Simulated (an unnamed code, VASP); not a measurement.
MgH2Rh2: VASP beside the unnamed code

Contents of INCAR:

```
SYSTEM = MgH2Rh2
PREC = Accurate
ENCUT = 600
EDIFF = 1E-7
ISMEAR = 0
SIGMA = 0.1
LREAL = .FALSE.
LASPH = .TRUE.
NELM = 80
ALGO = Normal
ISIF = 3
LWAVE = .FALSE.
LCHARG = .FALSE.
GGA = PE
IBRION = 2
NSW = 90
EDIFFG = -0.04
```

KPOINTS

```
regular mesh
0
G
  6 6 4
  0 0 0
```

The input POSCAR:

```
MgH2Rh2
1.0
    3.5131753300      0.0000000000      0.0000000000
    0.0000000000      3.5131753300      0.0000000000
    0.0000000000      0.0000000000      4.3304144400
Mg H Rh
1 2 2
Direct
    0.0000000000      0.0000000000      0.5000000000
    0.0000000000      0.5000000000      0.0000000000
    0.5000000000      0.0000000000      0.0000000000
    0.0000000000      0.0000000000      0.0000000000
    0.5000000000      0.5000000000      0.0000000000
```

Input for the unnamed code:

```yaml
crystal:
  lattice:
    - [3.51317533, 0.0, 0.0]
    - [0.0, 3.51317533, 0.0]
    - [0.0, 0.0, 4.33041444]
  atoms:
    - { symbol: Mg, position: [0.0, 0.0, 0.5] }
    - { symbol: H, position: [0.0, 0.5, 0.0] }
    - { symbol: H, position: [0.5, 0.0, 0.0] }
    - { symbol: Rh, position: [0.0, 0.0, 0.0] }
    - { symbol: Rh, position: [0.5, 0.5, 0.0] }
basis:
  ecutwfc: 420
kpoints:
  mp_grid: { grid: [6, 6, 4] }
hamiltonian:
  xc: pbe
scf:
  occupations: { method: gaussian, width: 0.1 }
  lower_state_search: "off"
output:
  forces: true
  stress: true
  eigenvalues: true
relax:
  adjacent_minimum: "off"
  f_tol: 0.04
  max_steps: 70
  cell: { stress_tol: 0.4 }
```

Alike in both runs: task relaxation of cell and atoms; functional PBE; k mesh 6 × 6 × 4; occupations gaussian, width 0.1 eV; no spin polarisation.

|  | VASP | unnamed code |
| --- | --- | --- |
| version | VASP 6.6.1 | unnamed code |
| potentials or method | VASP PAW PBE potentials, release 64 (Mg, H, Rh_pv) | scalar-relativistic, plane waves, PAW |
| plane-wave cutoff (eV) | 600 | 420 |
| valence electrons in the cell | 34 | 46 |

|  | VASP | unnamed code | unnamed code less VASP |
| --- | --- | --- | --- |
| gap on the k mesh at the Fermi level, each at its own relaxed structure (eV) | none | none | - |
| relaxed volume (Å³/atom) | 13.98 | 13.96 | -0.018 |
| relaxed length of the cell vector where the two differ most in proportion (Å) | 3.767 | 3.764 | -0.0023 |

A gap of «none» marks a metal or a gap that the smearing closes. VASP's potentials hold 34 valence electrons a cell and the unnamed code's 46, so a difference there can come from the potentials and not from the codes.

The k mesh is coarse, so the values compare programs but aren't converged. Noted on VASP's run: the volume moved by over 15 %.

Cost of the runs:

- unnamed code: 33 s of wall time on 1 thread of an Intel Xeon at 2.7 GHz, started by `dft run input.yaml --threads 1 --pin off --max-ram 2560MiB --backend cpu --events-out ev --progress --plain --runs-dir out`.

Each time is that of a single run on a host shared with other jobs, which can slow it. The unnamed code's time covers its whole relaxation, of 8 steps. The unnamed code was a development build. These times show the scale of the cost.
